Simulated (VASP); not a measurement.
A run of VASP 6.6.1:

Contents of INCAR:

```
ALGO = Normal
EDIFF = 1E-6
ENCUT = 600
GGA = PE
GGA_COMPAT = False
ISIF = 2
ISMEAR = 0
LASPH = True
LCHARG = True
LELF = True
LREAL = False
LVHAR = True
LWAVE = False
NBANDS = 11
NELM = 120
PREC = Accurate
SIGMA = 0.01
```

KPOINTS

```
k-points
0
Gamma
  5 5 5
```

The input POSCAR:

```
MgSe
1.0
    0.0000000000      2.9885903478      2.9885903478
    2.9885903478      0.0000000000      2.9885903478
    2.9885903478      2.9885903478      0.0000000000
Mg Se
1 1
Direct
    0.0000000000      0.0000000000      0.0000000000
    0.2500000000      0.2500000000      0.2500000000
```

Potentials or basis: VASP PAW PBE potentials, release 64 (Mg, Se).

Command:

```console
$ cat potpaw_PBE.64/Mg/POTCAR potpaw_PBE.64/Se/POTCAR > POTCAR
$ mpirun -np 1 vasp_std > vasp.out
```

Hardware: 1 thread of Intel(R) Xeon(R) Platinum 8488C (Sapphire Rapids), with other jobs on the host.

Question: How long does it take, and how much memory?

Answer: Wall time 9 s on 1 thread of Intel(R) Xeon(R) Platinum 8488C (Sapphire Rapids) (shared host), peak memory 0.2 GiB. Counts: scf iterations 13, k points 10.
